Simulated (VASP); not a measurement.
# Ta4C3 (P4/mmm) in VASP: single point with r2SCAN

Aim: the single point of Ta4C3 with r2SCAN.

Everything below comes from runs of VASP 6.6.1. Logs are shortened: lines on timing, memory, paths and dates and some standing lists are left out, and cuts for length are marked.

## 1. The cell of the first run

Symmetry: P4/mmm, No. 123, tetragonal system. The conventional cell has a = 4.071 Å, b = 4.071 Å, c = 4.779 Å, α = 90.00°, β = 90.00°, γ = 90.00°. Ta (site symmetry mmm) has 4 C at 2.04 to 2.39 Å within 2.7 Å. Ta (site symmetry 4/mmm) has 4 C at 2.04 Å within 2.7 Å. Ta (site symmetry 4/mmm) has 6 C at 2.04 to 2.39 Å within 2.7 Å. C (site symmetry mmm) has 6 Ta at 2.04 to 2.39 Å within 2.7 Å. C (site symmetry 4/mmm) has 6 Ta at 2.04 to 2.39 Å within 2.7 Å.

## 2. Single point, r2SCAN (strain -0.080 along x and y, +0.080 along z)

POSCAR

```
Ta4C3
1.0
    4.0708099136      0.0000000000      0.0000000000
    0.0000000000      4.0708099136      0.0000000000
    0.0000000000      0.0000000000      4.7787768550
Ta C
4 3
Direct
    0.0000000000      0.5000000000      0.5000000000
    0.5000000000      0.0000000000      0.5000000000
    0.5000000000      0.5000000000      0.0000000000
    0.0000000000      0.0000000000      0.0000000000
    0.5000000000      0.0000000000      0.0000000000
    0.0000000000      0.5000000000      0.0000000000
    0.0000000000      0.0000000000      0.5000000000
```

INCAR.step1

```
SYSTEM = Ta4C3
ALGO = Normal
EDIFF = 1E-4
ENCUT = 520
GGA = PE
ISMEAR = 0
LASPH = .True.
LCHARG = .False.
LREAL = .False.
LWAVE = .True.
NBANDS = 37
NELM = 80
PREC = Accurate
SIGMA = 0.15
```

INCAR.step2

```
SYSTEM = Ta4C3
ALGO = Normal
EDIFF = 1E-6
ENCUT = 520
ISIF = 2
ISMEAR = 0
ISTART = 1
LASPH = .True.
LCHARG = .False.
LMIXTAU = .True.
LREAL = .False.
LWAVE = .False.
METAGGA = R2SCAN
NBANDS = 37
NELM = 80
PREC = Accurate
SIGMA = 0.15
```

KPOINTS

```
k-points
0
Gamma
  10 10 10
  0 0 0
```

Potentials or basis: VASP PAW PBE potentials, release 64 (Ta_pv, C).

The run is started by

```sh
$ cat potpaw_PBE.64/Ta_pv/POTCAR potpaw_PBE.64/C/POTCAR > POTCAR
$ cp INCAR.step1 INCAR
$ mpirun -np 1 vasp_std > vasp.out
$ cp INCAR.step2 INCAR
$ mpirun -np 1 vasp_std > vasp.out
```

OUTCAR:

```text
SYSTEM = Ta4C3
   EDIFF = 1E-6
   ENCUT = 520
   ISIF = 2
   ISMEAR = 0
   ISTART = 1
   LASPH = .True.
   LREAL = .False.
   METAGGA = R2SCAN
   NELM = 80
   PREC = Accurate

 ion  position               nearest neighbor table
   1  0.000  0.500  0.500-   7 2.04   7 2.04   6 2.39   6 2.39   2 2.88   2 2.88   2 2.88   2 2.88
                             4 3.14   4 3.14   3 3.14   4 3.14   4 3.14   3 3.14   3 3.14   3 3.14
   2  0.500  0.000  0.500-   7 2.04   7 2.04   5 2.39   5 2.39   1 2.88   1 2.88   1 2.88   1 2.88
                             4 3.14   3 3.14   3 3.14   3 3.14   4 3.14   4 3.14   4 3.14   3 3.14
   3  0.500  0.500  0.000-   5 2.04   6 2.04   5 2.04   6 2.04   4 2.88   4 2.88   4 2.88   4 2.88
                             2 3.14   1 3.14   2 3.14   1 3.14   1 3.14   2 3.14   1 3.14   2 3.14
   4  0.000  0.000  0.000-   5 2.04   6 2.04   6 2.04   5 2.04   7 2.39   7 2.39   3 2.88   3 2.88
                             3 2.88   3 2.88   2 3.14   1 3.14   1 3.14   2 3.14   2 3.14   1 3.14
   5  0.500  0.000  0.000-   3 2.04   4 2.04   3 2.04   4 2.04   2 2.39   2 2.39
   6  0.000  0.500  0.000-   3 2.04   4 2.04   4 2.04   3 2.04   1 2.39   1 2.39
   7  0.000  0.000  0.500-   1 2.04   2 2.04   1 2.04   2 2.04   4 2.39   4 2.39

  LATTYP: Found a simple tetragonal cell.
 ALAT       =     4.0708099136
 C/A-ratio  =     1.1739130435

  Lattice vectors:

 A1 = (   4.0708099136,   0.0000000000,   0.0000000000)
 A2 = (   0.0000000000,   4.0708099136,   0.0000000000)
 A3 = (   0.0000000000,   0.0000000000,   4.7787768550)

Analysis of symmetry for initial positions (statically):
=====================================================================
 Subroutine PRICEL returns:
 Original cell was already a primitive cell.

 Routine SETGRP: Setting up the symmetry group for a
 simple tetragonal supercell.

 Subroutine GETGRP returns: Found 16 space group operations
 (whereof 16 operations were pure point group operations)
 out of a pool of 16 trial point group operations.

The static configuration has the point symmetry D_4h.

Analysis of symmetry for dynamics (positions and initial velocities):
=====================================================================
 Subroutine PRICEL returns:
 Original cell was already a primitive cell.

 Routine SETGRP: Setting up the symmetry group for a
 simple tetragonal supercell.

 Subroutine GETGRP returns: Found 16 space group operations
 (whereof 16 operations were pure point group operations)
 out of a pool of 16 trial point group operations.

The dynamic configuration has the point symmetry D_4h.

 Subroutine INISYM returns: Found 16 space group operations
 (whereof 16 operations are pure point group operations),
 and found     1 'primitive' translations

----------------------------------------------------------------------------------------

                                     Primitive cell

  volume of cell :      79.1915

  direct lattice vectors                    reciprocal lattice vectors
     4.070809914  0.000000000  0.000000000     0.245651362  0.000000000  0.000000000
     0.000000000  4.070809914  0.000000000     0.000000000  0.245651362  0.000000000
     0.000000000  0.000000000  4.778776855     0.000000000  0.000000000  0.209258568

  length of vectors
     4.070809914  4.070809914  4.778776855     0.245651362  0.245651362  0.209258568

  position of ions in fractional coordinates (direct lattice)
     0.000000000  0.500000000  0.500000000
     0.500000000  0.000000000  0.500000000
     0.500000000  0.500000000  0.000000000
     0.000000000  0.000000000  0.000000000
     0.500000000  0.000000000  0.000000000
     0.000000000  0.500000000  0.000000000
     0.000000000  0.000000000  0.500000000

  ion indices of the primitive-cell ions
   primitive index   ion index
                 1           1
                 2           2
                 3           3
                 4           4
                 5           5
                 6           6
                 7           7

----------------------------------------------------------------------------------------

 KPOINTS: k-points

Automatic generation of k-mesh.
 Grid dimensions read from file:
 generate k-points for:   10   10   10

 Generating k-lattice:

  Cartesian coordinates                     Fractional coordinates (reciprocal lattice)
     0.024565136  0.000000000  0.000000000     0.100000000  0.000000000  0.000000000
     0.000000000  0.024565136  0.000000000     0.000000000  0.100000000  0.000000000
     0.000000000  0.000000000  0.020925857     0.000000000  0.000000000  0.100000000

  Length of vectors
     0.024565136  0.024565136  0.020925857

  Shift w.r.t. Gamma in fractional coordinates (k-lattice)
     0.000000000  0.000000000  0.000000000

 Subroutine IBZKPT returns following result:
 ===========================================

 Found    126 irreducible k-points:

 Following reciprocal coordinates:
            Coordinates               Weight
  0.000000  0.000000  0.000000      1.000000
  0.100000  0.000000  0.000000      4.000000
  0.200000  0.000000  0.000000      4.000000
  0.300000  0.000000  0.000000      4.000000
  0.400000  0.000000  0.000000      4.000000
  0.500000  0.000000  0.000000      2.000000
[... 16 lines left out ...]
  0.100000  0.000000  0.100000      8.000000
  0.200000  0.000000  0.100000      8.000000
 [... further k-points ...]
   k-points           NKPTS =    126   k-points in BZ     NKDIM =    126   number of bands    NBANDS=     37
   number of dos      NEDOS =    301   number of ions     NIONS =      7
   total plane-waves  NPLWV =  32400
   dimension x,y,z NGX =    30 NGY =   30 NGZ =   36
   dimension x,y,z NGXF=    60 NGYF=   60 NGZF=   72
   ions per type =               4   3
   NGX,Y,Z   is equivalent  to a cutoff of  12.25, 12.25, 12.52 a.u.
   NGXF,Y,Z  is equivalent  to a cutoff of  24.50, 24.50, 25.05 a.u.
 SYSTEM =  Ta4C3
   PREC   = accura    normal or accurate (medium, high low for compatibility)
   ISTART =      1    job   : 0-new  1-cont  2-samecut
   ICHARG =      0    charge: 1-file 2-atom 10-const
   ISPIN  =      1    spin polarized calculation?
   LNONCOLLINEAR =      F non collinear calculations
   LSORBIT =      F    spin-orbit coupling
   LASPH  =      T    aspherical Exc in radial PAW
   ENCUT  =  520.0 eV  38.22 Ry    6.18 a.u.   7.57  7.57  8.89*2*pi/ulx,y,z
   NELM   =     80;   NELMIN=  2; NELMDL=  0     # of ELM steps
   EDIFF  = 0.1E-05   stopping-criterion for ELM
   LREAL  =      F    real-space projection
   EDIFFG = 0.1E-04   stopping-criterion for IOM
   NSW    =      0    number of steps for IOM
   IBRION =     -1    ionic relax: 0-MD 1-quasi-New 2-CG
   NFREE  =      0    steps in history (QN), initial steepest desc. (CG)
   ISIF   =      2    stress and relaxation
   ISYM   =      2    0-nonsym 1-usesym 2-fastsym
   POTIM  = 0.5000    time-step for ionic-motion
   TEBEG  =    0.0;   TEEND  =   0.0 temperature during run
   PSTRESS=    0.0 pullay stress
   NELECT =      56.0000    total number of electrons
   NUPDOWN=      -1.0000    fix difference up-down
   EMIN   =  10.00;   EMAX   =-10.00  energy-range for DOS
   EFERMI =   0.00;   METHOD = LEGACY
   ISMEAR =     0;   SIGMA  =   0.15  broadening in eV -4-tet -1-fermi 0-gaus
   EFERMI_NEDOS =   21; number of points for ismear=-14 and -15
   IALGO  =     38    algorithm
   IMIX   =      4    mixing-type and parameters
     AMIX     =   0.40;   BMIX     =  1.00
     AMIX_MAG =   1.60;   BMIX_MAG =  1.00
  volume/ion in A,a.u.               =      11.31        76.34
  Fermi-wavevector in a.u.,A,eV,Ry     =   1.458517  2.756197 28.943274  2.127271
  Thomas-Fermi vector in A             =   2.575192
   LORBIT       =      0    0 simple, 1 ext, 2 COOP (PROOUT), +10 PAW based schemes
   METAGGA = R2SCAN    functional components
   LHFCALC =     F    Hartree Fock is set to
   AEXX    =    0.0000 exact exchange contribution
   IVDW    =     0    specifies the selected vdW correction
   LEPSILON=     F    determine dielectric tensor
   LRPA    =     F    only Hartree local field effects (RPA)
 non-spin polarized calculation
 Gauss-broadening in eV      SIGMA  =   0.15
  energy-cutoff  :      520.00
  volume of cell :       79.19
 maximum number of plane-waves:      2150
   NGX = 15   NGY = 15   NGZ = 17

 number of electron      56.0000005 magnetization

 Free energy of the ion-electron system (eV)
  ---------------------------------------------------
  ext. energy  EPLUGINS =         0.00000000
  ---------------------------------------------------
  free energy    TOTEN  =      -224.41744909 eV

  energy without entropy =     -224.38713956  energy(sigma->0) =     -224.40229433

 E-fermi :   8.2316     XC(G=0): -14.4892

 val. band max:        8.2304730523   @ k =   0.2000   0.0000   0.3000
 cond. band min:       8.2342287118   @ k =   0.4000   0.3000   0.3000
 fundamental gap:      0.0037556595
 Fermi energy:         8.2315556281

 k-point     1 :       0.0000    0.0000    0.0000
  band No.  band energies     occupation
      1     -28.4600      2.00000
      2     -28.4600      2.00000
      3     -28.4099      2.00000
      4     -27.8722      2.00000
      5     -27.8722      2.00000
      6     -27.7455      2.00000
[... 29 lines left out ...]
     36      12.1742      0.00000
     37      12.1742      0.00000

 k-point     2 :       0.1000    0.0000    0.0000
  band No.  band energies     occupation
      1     -28.4449      2.00000
      2     -28.4441      2.00000
      3     -28.3997      2.00000
      4     -27.8639      2.00000
      5     -27.8576      2.00000
      6     -27.7477      2.00000
[... 29 lines left out ...]
     36      12.2039      0.00000
     37      12.2868      0.00000
[... 838 lines left out ...]
     36      11.9720      0.00000
     37      12.2296      0.00000

 k-point    24 :       0.2000    0.0000    0.1000
  band No.  band energies     occupation
      1     -28.4048      2.00000
      2     -28.3952      2.00000
      3     -28.3578      2.00000
      4     -27.8537      2.00000
      5     -27.8207      2.00000
      6     -27.7528      2.00000
[... 29 lines left out ...]
     36      12.6862      0.00000
     37      12.7837      0.00000

 [... further k-points ...]

------------------------ aborting loop because EDIFF is reached ----------------------------------------

  FORCE on cell =-STRESS in cart. coord.  units (eV):
  Direction    XX          YY          ZZ          XY          YZ          ZX
  --------------------------------------------------------------------------------------
  -------------------------------------------------------------------------------------
  Total       42.0641219     42.0641219     -7.1309341      0.0000000      0.0000000      0.0000000
  in kB      851.0283178    851.0283178   -144.2708554      0.0000000      0.0000000      0.0000000
  external PRESSURE =     519.2619267 kB  Pullay stress =       0.0000000 kB

 VOLUME and BASIS-vectors are now :
 -----------------------------------------------------------------------------
  energy-cutoff  :      520.00
  volume of cell :       79.19
      direct lattice vectors                 reciprocal lattice vectors
     4.070809914  0.000000000  0.000000000     0.245651362  0.000000000  0.000000000
     0.000000000  4.070809914  0.000000000     0.000000000  0.245651362  0.000000000
     0.000000000  0.000000000  4.778776855     0.000000000  0.000000000  0.209258568

 POSITION                                       TOTAL-FORCE (eV/Angst)
 -----------------------------------------------------------------------------------
      0.00000      2.03540      2.38939         0.000000      0.000000      0.000000
      2.03540      0.00000      2.38939         0.000000      0.000000      0.000000
      2.03540      2.03540      0.00000         0.000000      0.000000      0.000000
      0.00000      0.00000      0.00000         0.000000      0.000000      0.000000
      2.03540      0.00000      0.00000         0.000000      0.000000      0.000000
      0.00000      2.03540      0.00000         0.000000      0.000000      0.000000
      0.00000      0.00000      2.38939         0.000000      0.000000      0.000000
 -----------------------------------------------------------------------------------
    total drift:                                0.000000      0.000000      0.000000

  FREE ENERGIE OF THE ION-ELECTRON SYSTEM (eV)
  ---------------------------------------------------
  free  energy   TOTEN  =      -224.4174490947 eV

  energy  without entropy=     -224.3871395580  energy(sigma->0) =     -224.40229433
```

It took 24 min on 1 thread of Intel Xeon 8259CL, shared host; peak memory 0.39 GiB.

What came out:

| Item | Value |
| --- | --- |
| Free energy | -224.4174 eV |
| Pressure | 51.9 GPa |
| Band gap on the k mesh | zero (bands 28 and 29 overlap by 1.49 eV) |

Stress tensor (GPa, compression positive):
```
 85.10   0.00   0.00
  0.00  85.10   0.00
  0.00   0.00 -14.43
```

Caveat: the cell differs from its parent crystal (strain -0.080 along x and y, +0.080 along z); the stress differs along the axes, from -14 to 85 GPa; the PAW data sets were made with another functional, which shifts forces and pressure a little; spin-orbit coupling is left out, which moves the levels of the heavy elements.
